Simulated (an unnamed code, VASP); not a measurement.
## One calculation of AlFe, two programs

File INCAR:

```
ALGO = Normal
EDIFF = 1E-7
EDIFFG = -0.01
ENCUT = 600
GGA = PS
GGA_COMPAT = False
IBRION = 2
ISIF = 3
ISMEAR = -1
LASPH = True
LCHARG = False
LREAL = False
LWAVE = False
NELM = 120
NELMIN = 4
NSW = 60
PREC = Accurate
SIGMA = 0.1
```

Contents of KPOINTS:

```
k-points
0
Gamma
  6 6 6
```

File POSCAR:

```
AlFe
1.0
    2.9338220000      0.0000000000      0.0000000000
    0.0000000000      2.9338220000      0.0000000000
    0.0000000000      0.0000000000      2.9338220000
Al Fe
1 1
Direct
    0.0000000000      0.0000000000      0.0000000000
    0.5000000000      0.5000000000      0.5000000000
```

Input for the unnamed code:

```yaml
crystal:
  lattice:
    - [2.933822, 0.0, 0.0]
    - [0.0, 2.933822, 0.0]
    - [0.0, 0.0, 2.933822]
  atoms:
    - { symbol: Al, position: [0.0, 0.0, 0.0] }
    - { symbol: Fe, position: [0.5, 0.5, 0.5] }
  symmetry: { tolerance: 0.0003 }
kpoints:
  mp_grid: { grid: [6, 6, 6], shift: [0, 0, 0] }
magnetization:
  spin_polarized: false
scf:
  occupations: { method: fermi_dirac }
hamiltonian:
  pseudopotentials: { kind: paw }
  xc: pbesol
basis:
  ecutwfc: 420
output:
  forces: true
  stress: true
  eigenvalues: true
  write_density: true
  write_potential: true
  elf: true
  volumetric_format: npy
relax:
  max_steps: 40
  cell: {}
```

Alike in both runs: task relaxation of cell and atoms; functional PBEsol; k mesh 6 × 6 × 6; no spin polarisation.

```csv
,VASP,unnamed code
version,VASP 6.6.1,unnamed code
potentials or method,"VASP PAW PBE potentials, release 64 (Al, Fe), cutoff 600 eV",PAW plane waves
occupations,"fermi-dirac, width 0.1 eV",fermi-dirac
valence electrons in the cell,11,19
```

VASP gave:

| Quantity | Value |
| --- | --- |
| gap on the k mesh at the Fermi level, each at its own relaxed structure (eV) | none |
| relaxed volume (Å³/atom) | 11.48 |
| relaxed cell length with the largest relative difference (Å) | 2.843 |

Question: Which values does the unnamed code return?

Answer: gap on the k mesh at the Fermi level, each at its own relaxed structure (eV): none; relaxed volume (Å³/atom): 11.47; relaxed cell length with the largest relative difference (Å): 2.841.

VASP's potentials were made for PBE, not for PBEsol. A gap of «none» marks a metal or a gap that the smearing closes. VASP's potentials hold 11 valence electrons a cell and the unnamed code's 19, so a difference there can come from the potentials and not from the codes.

How long it took:

- unnamed code: 3.3 s of wall time on 1 thread of an Arm Neoverse V2, started by `dft run input.yaml --threads 1 --pin off --max-ram 2560MiB --backend cpu --events-out ev --progress --plain --runs-dir out`.

Each run was timed once on a shared host, so it is rough. The unnamed code's time covers its whole relaxation, of 5 steps. The unnamed code was a development build.
